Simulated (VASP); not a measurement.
# Al17O24 (a cell with a defect) in VASP: notebook

The runs below take Al17O24 (a cell with a defect) through single point, with PBE.

Program: VASP 6.6.1. These are calculated values, not measurements. Logs are shortened: lines on timing, memory, paths and dates and some standing lists are left out, and cuts for length are marked.

### Step 1. The cell of the first run

The cell holds a defect, 41 atoms: a = 5.181 Å, b = 10.361 Å, c = 10.361 Å, α = 55.29°, β = 55.29°, γ = 55.29°.

### Step 2. Single point, PBE

File INCAR:

```
SYSTEM = Al17O24
PREC     = Accurate       ! precision mode
ENCUT    = 520            ! plane-wave cutoff, eV
EDIFF    = 1E-6           ! SCF threshold, eV
ISMEAR   = -1             ! smearing method
SIGMA    = 0.01           ! smearing width, eV
LREAL    = Auto         
LASPH    = .TRUE.         ! aspherical terms in the spheres
NELM     = 120            ! most SCF steps
ALGO     = Normal         ! electronic algorithm
ISIF     = 2              ! what is computed and relaxed
LWAVE    = .FALSE.        ! write WAVECAR
LCHARG   = .FALSE.        ! write CHGCAR
GGA      = PE             ! functional
NBANDS   = 124            ! bands
NELECT   = 194.0        
GGA_COMPAT= .FALSE.
```

File KPOINTS:

```
regular mesh
0
G
  1 1 1
  0 0 0
```

File POSCAR:

```
Al17O24
1.0
    2.4039417600      1.3879164200      4.3742070900
   -4.8078835200      2.7758328500      8.7484141900
    0.0000000000     -5.5516656900      8.7484141900
Al O
17 24
Direct
    0.5162570920      0.3284395256      0.4051362321
    0.8551632601      0.4366172067      0.4109751276
    0.1841250679      0.0445886301      0.0828392441
    0.3803613016      0.1646288670      0.1884760307
    0.6160404820      0.3360092718      0.8063555201
    0.8525903390      0.4581416149      0.8731694137
    0.1280103736      0.0755335443      0.5799358918
    0.3125678317      0.1610569100      0.7098046438
    0.6677092102      0.8205928945      0.3168346921
    0.8470430120      0.9270659430      0.4307337900
    0.1599451369      0.5751742492      0.0597523475
    0.3657728521      0.6741081851      0.1635778958
    0.6517013947      0.8247529669      0.8195499692
    0.8594247071      0.9235695758      0.9256154310
    0.1552388798      0.5894787622      0.5568240732
    0.3511653087      0.6865363806      0.6618869977
    0.7889483125      0.3038552804      0.1601643247
    0.4521385195      0.0226236072      0.3855476801
    1.0237294199      0.0955517956      0.2674295910
    0.1053845395      0.3676518551      0.2210156551
    0.7661624701      0.2113108507      0.0525752252
    0.1605588816      0.2819787948      0.5072202591
    0.5819023371      0.5158804946      0.0545553081
    0.4480166660      0.0157948861      0.8863263614
    0.9145905452      0.1280847180      0.7942740521
    0.0521782731      0.3768226751      0.7140238738
    0.7103261890      0.2084103712      0.5572928754
    0.2163388667      0.2993914121      0.9631959272
    0.5445737935      0.4848130521      0.6086556891
    0.4435562045      0.5346490347      0.3723338919
    0.9675948514      0.6258252009      0.2635320668
    0.0662746921      0.8609905965      0.2266198624
    0.7590855564      0.7151960845      0.0297871131
    0.2604551833      0.7894767159      0.4565264858
    0.5854060935      0.9736036939      0.1160633370
    0.4395319765      0.5261184599      0.8603946668
    0.9490359754      0.6450601809      0.7488001054
    0.0512619871      0.8740467222      0.7238701287
    0.7541763036      0.7169747138      0.5274594693
    0.2508445691      0.7940333244      0.9557553316
    0.5388175793      0.9806365026      0.6253173331
```

Potentials or basis: VASP PAW PBE potentials, release 64 (Al, O).

Command:

```
$ cat potpaw_PBE.64/Al/POTCAR potpaw_PBE.64/O/POTCAR > POTCAR
$ mpirun -np 1 vasp_gam > vasp.out
```

OUTCAR:

```text
SYSTEM = Al17O24
   PREC = Accurate
   ENCUT = 520
   EDIFF = 1E-6
   ISMEAR = -1
   LREAL = Auto
   LASPH = .TRUE.
   NELM = 120
   ISIF = 2
   GGA = PE
   NELECT = 194.0

 ion  position               nearest neighbor table
   1  0.516  0.328  0.405-  22 1.72  27 1.79  30 1.80  17 2.18   8 2.48   2 2.60  20 2.65   2 2.91
                            12 2.92  15 3.00   7 3.26
   2  0.855  0.437  0.411-  22 1.78  31 1.84  29 1.88  20 1.93  30 1.94  27 2.26   1 2.60  11 2.81
                            15 2.81   7 2.90   1 2.91   9 3.16   5 3.20
   3  0.184  0.045  0.083-  24 1.78  32 1.81  19 1.86  21 1.92  35 1.94  28 2.25  17 2.52  14 2.70
                            10 2.79   4 2.83  12 3.07   8 3.08   4 3.25   6 3.36
   4  0.380  0.165  0.188-  18 1.81  21 1.83  20 1.85  19 1.93  35 2.00  28 2.31  17 2.66   9 2.74
                             3 2.83  17 2.99   5 3.05   7 3.18   3 3.25  11 3.30  10 3.36
   5  0.616  0.336  0.806-  29 1.82  25 1.83  28 1.85  36 1.91  26 2.09  21 2.48   6 2.70  16 2.79
                             8 2.80   4 3.05   6 3.15   2 3.20  14 3.32
   6  0.853  0.458  0.873-  26 1.77  23 1.78  37 1.79  36 1.90  28 1.96  21 2.27  17 2.36  15 2.56
                             5 2.70  11 2.81  13 3.09   5 3.15  16 3.27   8 3.32   3 3.36
   7  0.128  0.076  0.580-  27 1.86  38 1.86  18 1.88  22 1.90  41 1.99  25 2.08   8 2.70  14 2.76
                            10 2.87   2 2.90   4 3.18  16 3.20   1 3.26   8 3.33
   8  0.313  0.161  0.710-  24 1.80  26 1.85  25 1.88  27 1.88  41 1.96  22 2.09   1 2.48   7 2.70
                            13 2.70   5 2.80   3 3.08  14 3.30   6 3.32   7 3.33
   9  0.668  0.821  0.317-  34 1.85  35 1.87  31 1.87  32 1.91  39 2.00  18 2.07  10 2.71   4 2.74
                            16 2.77  12 2.80   2 3.16  14 3.20  10 3.33
  10  0.847  0.927  0.431-  34 1.85  19 1.85  41 1.88  18 1.91  39 2.03  32 2.06  15 2.70   9 2.71
                             3 2.79   7 2.87  13 3.18  17 3.22   9 3.33   4 3.36
  11  0.160  0.575  0.060-  33 1.82  23 1.88  20 1.89  36 1.89  31 2.00  40 2.09  12 2.67  14 2.78
                             2 2.81   6 2.81  17 3.11  16 3.25  12 3.25   4 3.30
  12  0.366  0.674  0.164-  33 1.83  32 1.86  30 1.92  31 1.93  23 1.95  40 2.03  11 2.67  13 2.76
                             9 2.80   1 2.92   3 3.07  17 3.16  15 3.24  11 3.25
  13  0.652  0.825  0.820-  40 1.82  37 1.84  41 1.89  38 1.95  24 1.96  33 2.05  14 2.70   8 2.70
                            12 2.76  16 2.80   6 3.09  10 3.18  14 3.23
  14  0.859  0.924  0.926-  40 1.78  35 1.82  25 1.84  24 1.96  38 1.97  33 2.02  13 2.70   3 2.70
                             7 2.76  11 2.78   9 3.20  13 3.23   8 3.30   5 3.32
  15  0.155  0.589  0.557-  30 1.80  39 1.81  29 1.90  37 1.90  34 1.96  26 2.01   6 2.56  16 2.63
[... 15 lines left out ...]
  28  0.216  0.299  0.963-   5 1.85   6 1.96  17 1.98   3 2.25   4 2.31
  29  0.545  0.485  0.609-   5 1.82   2 1.88  15 1.90  16 1.99
  30  0.444  0.535  0.372-   1 1.80  15 1.80  12 1.92   2 1.94
  31  0.968  0.626  0.264-   2 1.84   9 1.87  12 1.93  11 2.00
  32  0.066  0.861  0.227-   3 1.81  12 1.86   9 1.91  10 2.06
  33  0.759  0.715  0.030-  11 1.82  12 1.83  14 2.02  13 2.05
  34  0.260  0.789  0.457-   9 1.85  10 1.85  15 1.96  16 1.97
  35  0.585  0.974  0.116-  14 1.82   9 1.87   3 1.94   4 2.00
  36  0.440  0.526  0.860-  16 1.87  11 1.89   6 1.90   5 1.91
  37  0.949  0.645  0.749-   6 1.79  13 1.84  15 1.90  16 1.94
  38  0.051  0.874  0.724-  16 1.86   7 1.86  13 1.95  14 1.97
  39  0.754  0.717  0.527-  15 1.81  16 1.83   9 2.00  10 2.03
  40  0.251  0.794  0.956-  14 1.78  13 1.82  12 2.03  11 2.09
  41  0.539  0.981  0.625-  10 1.88  13 1.89   8 1.96   7 1.99

  LATTYP: Found a base centered monoclinic cell.
 ALAT       =    14.1357249055
 B/A-ratio  =     0.6802457681
 C/A-ratio  =     0.3664920511
 COS(beta)  =    -0.1016821385

  Lattice vectors:

 A1 = (   7.2118252800,  -1.3879164300,  -4.3742071000)
 A2 = (   2.4039417600,   6.9395821100,  -4.3742071000)
 A3 = (   2.4039417600,   1.3879164200,   4.3742070900)

Analysis of symmetry for initial positions (statically):
=====================================================================
 Subroutine PRICEL returns:
 Original cell was already a primitive cell.

 Routine SETGRP: Setting up the symmetry group for a
 base centered monoclinic supercell.

 Subroutine GETGRP returns: Found  1 space group operations
 (whereof  1 operations were pure point group operations)
 out of a pool of  4 trial point group operations.

The static configuration has the point symmetry C_1 .

Analysis of symmetry for dynamics (positions and initial velocities):
=====================================================================
 Subroutine PRICEL returns:
 Original cell was already a primitive cell.

 Routine SETGRP: Setting up the symmetry group for a
 base centered monoclinic supercell.

 Subroutine GETGRP returns: Found  1 space group operations
 (whereof  1 operations were pure point group operations)
[... 116 lines left out ...]

 Generating k-lattice:

  Cartesian coordinates                     Fractional coordinates (reciprocal lattice)
     0.207991728  0.120084080  0.076204287     1.000000000  0.000000000  0.000000000
    -0.103995864  0.060042040  0.038102144    -0.000000000  1.000000000  0.000000000
    -0.000000000 -0.120084080  0.038102144     0.000000000  0.000000000  1.000000000

  Length of vectors
     0.251967932  0.125983966  0.125983966

  Shift w.r.t. Gamma in fractional coordinates (k-lattice)
     0.000000000  0.000000000  0.000000000

 Subroutine IBZKPT returns following result:
 ===========================================

 Found      1 irreducible k-points:

 Following reciprocal coordinates:
            Coordinates               Weight
  0.000000  0.000000  0.000000      1.000000
   k-points           NKPTS =      1   k-points in BZ     NKDIM =      1   number of bands    NBANDS=    124
   number of dos      NEDOS =    301   number of ions     NIONS =     41
   total plane-waves  NPLWV = 256000
   dimension x,y,z NGX =    40 NGY =   80 NGZ =   80
   dimension x,y,z NGXF=    80 NGYF=  160 NGZF=  160
   ions per type =              17  24
   NGX,Y,Z   is equivalent  to a cutoff of  12.84, 12.84, 12.84 a.u.
   NGXF,Y,Z  is equivalent  to a cutoff of  25.67, 25.67, 25.67 a.u.
 SYSTEM =  Al17O24
   PREC   = accura    normal or accurate (medium, high low for compatibility)
   ISTART =      0    job   : 0-new  1-cont  2-samecut
   ICHARG =      2    charge: 1-file 2-atom 10-const
   ISPIN  =      1    spin polarized calculation?
   LNONCOLLINEAR =      F non collinear calculations
   LSORBIT =      F    spin-orbit coupling
   LASPH  =      T    aspherical Exc in radial PAW
   ENCUT  =  520.0 eV  38.22 Ry    6.18 a.u.   9.63 19.27 19.27*2*pi/ulx,y,z
   NELM   =    120;   NELMIN=  2; NELMDL= -5     # of ELM steps
   EDIFF  = 0.1E-05   stopping-criterion for ELM
   LREAL  =      T    real-space projection
   EDIFFG = 0.1E-04   stopping-criterion for IOM
   NSW    =      0    number of steps for IOM
   IBRION =     -1    ionic relax: 0-MD 1-quasi-New 2-CG
   NFREE  =      0    steps in history (QN), initial steepest desc. (CG)
   ISIF   =      2    stress and relaxation
   ISYM   =      2    0-nonsym 1-usesym 2-fastsym
   POTIM  = 0.5000    time-step for ionic-motion
   TEBEG  =    0.0;   TEEND  =   0.0 temperature during run
   PSTRESS=    0.0 pullay stress
   NELECT =     194.0000    total number of electrons
   NUPDOWN=      -1.0000    fix difference up-down
   EMIN   =  10.00;   EMAX   =-10.00  energy-range for DOS
   EFERMI =   0.00;   METHOD = LEGACY
   ISMEAR =    -1;   SIGMA  =   0.01  broadening in eV -4-tet -1-fermi 0-gaus
   EFERMI_NEDOS =   21; number of points for ismear=-14 and -15
   IALGO  =     38    algorithm
   IMIX   =      4    mixing-type and parameters
     AMIX     =   0.40;   BMIX     =  1.00
     AMIX_MAG =   1.60;   BMIX_MAG =  1.00
  volume/ion in A,a.u.               =       8.54        57.65
  Fermi-wavevector in a.u.,A,eV,Ry     =   1.344444  2.540631 24.592943  1.807530
  Thomas-Fermi vector in A             =   2.472437
   LORBIT       =      0    0 simple, 1 ext, 2 COOP (PROOUT), +10 PAW based schemes
   GGA     = PE    functional components
   LHFCALC =     F    Hartree Fock is set to
   AEXX    =    0.0000 exact exchange contribution
   IVDW    =     0    specifies the selected vdW correction
   LEPSILON=     F    determine dielectric tensor
   LRPA    =     F    only Hartree local field effects (RPA)
 non-spin polarized calculation
  energy-cutoff  :      520.00
  volume of cell :      350.27
 maximum number of plane-waves:      4692
 NGX is ok and might be reduce to    40

 number of electron     194.0000005 magnetization

 Free energy of the ion-electron system (eV)
  ---------------------------------------------------
  ext. energy  EPLUGINS =         0.00000000
  ---------------------------------------------------
  free energy    TOTEN  =      -302.75112525 eV

  energy without entropy =     -302.75112525  energy(sigma->0) =     -302.75112525

 E-fermi :   9.8845     XC(G=0): -11.6482

 val. band max:        9.5965496332   @ k =   0.0000   0.0000   0.0000
 cond. band min:      12.3068011950   @ k =   0.0000   0.0000   0.0000
 fundamental gap:      2.7102515618
 Fermi energy:         9.8844708235

 k-point     1 :       0.0000    0.0000    0.0000
  band No.  band energies     occupation
      1     -13.0642      2.00000
      2     -12.1638      2.00000
      3     -12.0565      2.00000
      4     -11.9808      2.00000
      5     -11.8387      2.00000
      6     -11.8025      2.00000
[... 101 lines left out ...]
    108      15.8583      0.00000
    109      15.9549      0.00000
 [bands above 109 left out]

------------------------ aborting loop because EDIFF is reached ----------------------------------------

  FORCE on cell =-STRESS in cart. coord.  units (eV):
  Direction    XX          YY          ZZ          XY          YZ          ZX
  --------------------------------------------------------------------------------------
  -------------------------------------------------------------------------------------
  Total       20.7626912     41.4784533     14.5402816     -8.6835212     -8.1531480     -2.0293772
  in kB       94.9721760    189.7296903     66.5097879    -39.7199424    -37.2939231     -9.2827258
  external PRESSURE =     117.0705514 kB  Pullay stress =       0.0000000 kB

 VOLUME and BASIS-vectors are now :
 -----------------------------------------------------------------------------
  energy-cutoff  :      520.00
  volume of cell :      350.27
      direct lattice vectors                 reciprocal lattice vectors
     2.403941760  1.387916420  4.374207090     0.207991728  0.120084080  0.076204287
    -4.807883520  2.775832850  8.748414190    -0.103995864  0.060042040  0.038102144
     0.000000000 -5.551665690  8.748414190    -0.000000000 -0.120084080  0.038102144

 POSITION                                       TOTAL-FORCE (eV/Angst)
 -----------------------------------------------------------------------------------
     -0.33805     -0.62097      8.67584        -0.138130      0.014422      0.118893
     -0.04344      0.11728     11.15575         0.003419     -0.001148      0.014682
      0.22825     -0.08058      1.92019         0.085916     -0.010154     -0.050433
      0.12285     -0.06146      4.75289        -0.040002     -0.029112     -0.051967
     -0.13457     -2.68890     12.68857        -0.010391     -0.004670      0.006437
     -0.15311     -2.39250     15.37627         0.008365      0.043535      0.033069
[... 33 lines left out ...]
     -3.21460     -2.75378     16.40512         0.027920      0.008441      0.018612
     -3.41950     -0.00164     16.40645         0.008302      0.004762      0.015581
 -----------------------------------------------------------------------------------
    total drift:                                0.006790     -0.007277      0.002589

  FREE ENERGIE OF THE ION-ELECTRON SYSTEM (eV)
  ---------------------------------------------------
  free  energy   TOTEN  =      -302.7511252539 eV

  energy  without entropy=     -302.7511252539  energy(sigma->0) =     -302.75112525
```

Wall time 2.8 min (1 thread of Intel Xeon (Emerald Rapids), shared host); peak memory 0.51 GiB.

Results:

```
Free energy   : -302.7511 eV
Largest force : 0.459 eV/Å
```

Forces on the atoms (eV/Å):
```
Al  -0.138  0.014  0.119
Al   0.003 -0.001  0.015
Al   0.086 -0.010 -0.050
Al  -0.040 -0.029 -0.052
Al  -0.010 -0.005  0.006
Al   0.008  0.044  0.033
Al  -0.025  0.010 -0.017
Al  -0.019  0.019 -0.020
Al   0.005  0.024 -0.009
Al  -0.005  0.018  0.018
Al   0.016 -0.050 -0.082
Al   0.023  0.036 -0.038
Al   0.002  0.026  0.008
Al   0.040  0.010 -0.011
Al  -0.028  0.027  0.011
Al   0.000  0.019  0.037
Al   0.044 -0.263 -0.374
O   -0.027  0.023  0.019
O    0.105 -0.015 -0.034
O   -0.043 -0.073 -0.028
O   -0.008 -0.049  0.099
O    0.011 -0.059  0.052
O   -0.057  0.010  0.001
O    0.006  0.032  0.010
O   -0.013 -0.009  0.038
O    0.008  0.016  0.034
O    0.021  0.009  0.030
O    0.011 -0.016  0.000
O   -0.006  0.024  0.004
O   -0.008  0.049  0.014
O    0.011  0.002 -0.014
O    0.022  0.002 -0.005
O    0.002  0.032  0.011
O   -0.013  0.022  0.018
O    0.025  0.014  0.016
O   -0.003  0.011  0.022
O   -0.037  0.039  0.055
O    0.001  0.017  0.025
O   -0.005  0.015  0.005
O    0.028  0.008  0.019
O    0.008  0.005  0.016
```

Caveat: the k points lie up to 1.22 Å⁻¹ apart, too coarse for converged energies, forces and pressures; the cell carries a net charge on a neutralising background, which shifts energy and pressure; the cell is charged against a uniform background, so pressure and absolute levels hang on convention.

[end of part 1 of 2]
